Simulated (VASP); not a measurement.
Wanted: the native input for a VASP 6.6.1 run.

| Item | Value |
| --- | --- |
| Task | single point |
| Functional | PBE |
| Potentials or basis | VASP PAW PBE potentials, release 64 (Ga_d, Re, Sb) |
| Cutoff | 520 eV |
| k mesh | 6 × 6 × 2 |
| Occupations | gaussian, width 0.1 eV |
| Spin | no spin polarisation |
| Dipole correction | no |
| Further INCAR settings | ALGO = Normal; EDIFF = 1e-06; NBANDS = 30 |

The structure of GaRe2Sb3 lies in POSCAR:

```
GaRe2Sb3
1.0
    4.5521425200      0.0000000000      0.0000000000
   -2.2760712600      3.9422710700      0.0000000000
    0.0000000000      0.0000000000      7.5916200300
Ga Re Sb
1 2 3
Direct
    0.0000000000      0.0000000000      0.5000000000
    0.6666666700      0.3333333300      0.2012390000
    0.3333333300      0.6666666700      0.7987610000
    0.0000000000      0.0000000000      0.0000000000
    0.6666666700      0.3333333300      0.8357330000
    0.3333333300      0.6666666700      0.1642670000
```

The cell was generated, and may not be a known phase.

These files were run (other wordings do the same):

INCAR

```
PREC = Accurate ; ENCUT = 520
EDIFF = 1E-6 ; ISMEAR = 0
SIGMA = 0.1 ; LREAL = F
LASPH = T ; NELM = 100
ALGO = Normal ; ISIF = 2
LWAVE = F ; LCHARG = F
GGA = PE ; NBANDS = 30
```

KPOINTS

```
regular mesh
0
Gamma
  6 6 2
```

Potentials or basis: VASP PAW PBE potentials, release 64 (Ga_d, Re, Sb).

Launch:

```bash
$ cat potpaw_PBE.64/Ga_d/POTCAR potpaw_PBE.64/Re/POTCAR potpaw_PBE.64/Sb/POTCAR > POTCAR
$ mpirun -np 1 vasp_std > vasp.out
```

Results of the run:

- Pressure: 8.1 GPa
- Largest force: 1.835 eV/Å
- Band gap on the k mesh: zero (bands 21 and 22 overlap by 1.44 eV)

Caveat: the k points lie up to 0.41 Å⁻¹ apart, too coarse for converged energies and pressures of a metal; spin-orbit coupling is left out, which moves the levels of the heavy elements; forces of over 1 eV/Å act on the atoms, so gaps and moduli don't describe the material at rest.

Wall time 38 s on 1 thread of Intel(R) Xeon(R) 6975P-C (Granite Rapids) (shared host), peak memory 0.28 GiB.
